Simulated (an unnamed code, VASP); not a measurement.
PbS, level by level in two programs

```
Pb S
1.0
     0.00000    2.92567    2.92567
     2.92567    0.00000    2.92567
     2.92567    2.92567    0.00000
Pb S
1 1
Direct
  0.00000 0.00000 0.00000
  0.50000 0.50000 0.50000
```

Single points on this cell with VASP 6.6.1 and the unnamed code. Each row is one pair of runs. Alike in all rows: spin: off; k mesh: 4 × 4 × 4; smearing: fermi-dirac, width 0.05 eV; VASP's potentials, cutoff: VASP PAW PBE potentials, release 64 (Pb_d, S), 520 eV; the unnamed code's potentials, cutoff: unnamed-code PAW, 420 eV.

| level | gap on the k mesh at the Fermi level (eV), VASP | gap on the k mesh at the Fermi level (eV), the unnamed code | least direct gap on the mesh (eV), VASP | least direct gap on the mesh (eV), the unnamed code | pressure (GPa), VASP | pressure (GPa), the unnamed code |
| --- | --- | --- | --- | --- | --- | --- |
| HSE06 | 0.61 | 0.61 | 0.61 | 0.61 | 3.9 | 4.0 |
| PBEsol-based screened hybrid | 0.52 | 0.52 | 0.52 | 0.52 | 1.7 | 1.8 |
| PBE0 | 1.29 | 1.22 | 1.29 | 1.22 | 3.8 | 4.1 |

Gap on the k mesh at the fermi level (eV): the two programs differ by at most 0.072; least direct gap on the mesh (eV): the two programs differ by at most 0.072; pressure (GPa): the two programs differ by at most 0.29.

The k mesh is coarse, so the values compare programs but aren't converged. Spin-orbit coupling is off throughout.

Wall times: PBE0 single point in the unnamed code, 7.3 s on 2 threads. Between them, the runs used 1 to 2 threads of various AMD EPYC, Arm Neoverse and Intel Xeon processors. The times give a sense of scale, and aren't a controlled comparison. The hosts were shared, and the unnamed code was a development build.
